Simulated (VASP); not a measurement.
# Ta2N: relaxation of cell and atoms with PBE

Crystal: Ta2N.

```xyz
3
Lattice="2.9138 0.0678 0.0666 -1.3982 2.7005 -0.0060 0.1049 0.0497 5.0140" Properties=species:S:1:pos:R:3 pbc="T T T"
Ta    1.5737    0.9804    3.7872
Ta    0.0673    1.8326    1.2861
N    -0.0205    0.0050    0.0014
```

| Property | Result |
| --- | --- |
| Program | VASP 6.6.1 |
| Task | relaxation of cell and atoms |
| Functional | PBE |
| Potentials or basis | VASP PAW PBE potentials, release 64 (Ta_pv, N) |
| Cutoff | 600 eV |
| k mesh | 12 × 12 × 8 |
| Occupations | gaussian, width 0.15 eV |
| Spin | no spin polarisation |
| Dipole correction | no |
| Further INCAR settings | ALGO = Normal; EDIFF = 1e-07; IBRION = 2; EDIFFG = -0.01; NSW = 100; ISIF = 3 |

```yaml
Relaxed_volume: 13.58 Å³/atom
Relaxed_cell: a = 3.106 Å, b = 3.106 Å, c = 4.876 Å, α = 90.01°, β = 89.99°, γ = 119.99°
Space_group_after_relaxing_to_0.1_Å: P-3m1 (No. 164)
Energy_gained_by_relaxing: 90.0 meV/atom
Ionic_steps: 17
Pressure_after_relaxing: 0.0 GPa
Largest_force_after_relaxing: 0.004 eV/Å
Band_gap_on_the_k_mesh: zero (an odd number of electrons rules out a gap without spin polarisation)
```

Forces in eV/Å, atoms in the order of the input:
```
Ta   0.000 -0.001 -0.004
Ta   0.003 -0.001  0.002
N   -0.004  0.002  0.002
```

The path:
| step | energy change (eV) | largest force (eV/Å) | pressure (GPa) | volume (Å³) |
| --- | --- | --- | --- | --- |
| 1 | 0.0000 | 1.0553 | 8.60 | 39.91 |
| 2 | 0.0304 | 0.9323 | -18.36 | 43.97 |
| 3 | -0.1935 | 0.1902 | -7.08 | 41.77 |
| 4 | -0.1941 | 0.3163 | 8.94 | 39.52 |
| 5 | -0.2480 | 0.2428 | 0.27 | 40.61 |
| 6 | -0.2649 | 0.1146 | 0.87 | 40.56 |
| 7 | -0.2666 | 0.0953 | 1.23 | 40.53 |
| 8 | -0.2668 | 0.0953 | -2.16 | 41.05 |
| 9 | -0.2684 | 0.0949 | -0.53 | 40.80 |
| 10 | -0.2694 | 0.0552 | 0.14 | 40.72 |
| 11 | -0.2694 | 0.0567 | 0.08 | 40.73 |
| 12 | -0.2697 | 0.0386 | 0.02 | 40.74 |
| 13 | -0.2698 | 0.0232 | -0.04 | 40.75 |
| 14 | -0.2699 | 0.0154 | 0.05 | 40.73 |
| 15 | -0.2700 | 0.0122 | 0.14 | 40.72 |
| 16 | -0.2699 | 0.0146 | -0.37 | 40.79 |
| 17 | -0.2700 | 0.0044 | -0.03 | 40.74 |

Final structure:
```
CELL_PARAMETERS angstrom
3.10589 -0.00121 -0.00121
-1.55123 2.69082 0.00091
0.00257 -0.00074 4.87603
ATOMIC_POSITIONS crystal
Ta 0.66675 0.33337 0.74553
Ta 0.33321 0.66666 0.25448
N 0.00004 0.99997 0.99998
```

Levels at points of the mesh, in eV from the Fermi level:
```csv
k point,band 11,band 12,band 13,band 14,band 15,band 16
"(0.00, 0.00, 0.00)",-4.95,-0.66,-0.22,-0.21,0.30,0.32
"(0.50, 0.00, 0.00)",-4.52,-2.59,-1.36,1.75,1.94,3.74
"(0.00, 0.50, 0.00)",-4.52,-2.59,-1.36,1.75,1.94,3.74
"(0.50, 0.50, 0.00)",-4.52,-2.59,-1.35,1.75,1.94,3.74
"(0.00, 0.00, 0.50)",-2.86,-2.65,-1.08,-1.08,1.78,1.94
"(0.50, 0.00, 0.50)",-3.28,-2.14,-2.10,-0.26,0.76,3.33
"(0.00, 0.50, 0.50)",-3.28,-2.14,-2.10,-0.26,0.76,3.33
"(0.50, 0.50, 0.50)",-3.28,-2.14,-2.10,-0.26,0.76,3.33
```

It took 96 min on 1 thread of Intel Xeon 8259CL, with other jobs on the host, peak memory 0.59 GiB.

Caveat: spin-orbit coupling is left out, which moves the levels of the heavy elements.
